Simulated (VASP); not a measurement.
A run of VASP 6.6.1 is set up as follows.

Contents of POSCAR:

```
SiGeH2
1.0
    3.9342551494      0.0000000000      0.0000000000
   -1.9671275747      3.4071649043      0.0000000000
    0.0000000000      0.0000000000     31.1052000000
Si Ge H
1 1 2
Direct
    0.3333333333      0.6666666667      0.3326469565
    0.6666666667      0.3333333333      0.3094191998
    0.3333333333      0.6666666667      0.3805662280
    0.6666666667      0.3333333333      0.2601145519
```

The input INCAR.step1:

```
PREC = Accurate
ENCUT = 450
ISMEAR = 0
SIGMA = 0.01
LREAL = False
LASPH = True
NELM = 120
LDIPOL = True
IDIPOL = 3
DIPOL = 0.5 0.5 0.321
NBANDS = 18
GGA = PE
ALGO = Normal
EDIFF = 1E-5
LWAVE = True
LCHARG = False
GGA_COMPAT = False
NELMDL = -8
```

INCAR.step2

```
PREC = Accurate
ENCUT = 450
EDIFF = 1E-6
ISMEAR = 0
SIGMA = 0.01
LREAL = False
LASPH = True
NELM = 120
ALGO = Normal
ISIF = 2
LWAVE = False
LCHARG = False
LDIPOL = True
IDIPOL = 3
DIPOL = 0.5 0.5 0.321
METAGGA = R2SCAN
LMIXTAU = True
NBANDS = 18
ISTART = 1
GGA_COMPAT = False
```

File KPOINTS:

```
Automatic mesh
0
Gamma
  6 6 1
```

Potentials or basis: VASP PAW PBE potentials, release 64 (Si, Ge_d, H).

The run is started by

```sh
$ cat potpaw_PBE.64/Si/POTCAR potpaw_PBE.64/Ge_d/POTCAR potpaw_PBE.64/H/POTCAR > POTCAR
$ cp INCAR.step1 INCAR
$ mpirun -np 1 vasp_std > vasp.out
$ cp INCAR.step2 INCAR
$ mpirun -np 1 vasp_std > vasp.out
```

What does it give for the band gap on the k mesh?

2.25 eV.

Predict the largest force.

0.034 eV/Å.

Forces on the atoms (eV/Å):
```
Si   0.000  0.000  0.020
Ge   0.000  0.000  0.031
H    0.000  0.000 -0.016
H    0.000  0.000 -0.034
```

Caveat: the PAW data sets were made with another functional, which shifts forces and pressure a little.

Run time: the r2SCAN single point behind this (4 atoms in its input) needed 7.2 min on one MPI rank of Intel Xeon 8481C. The host was shared, so the time is rough.
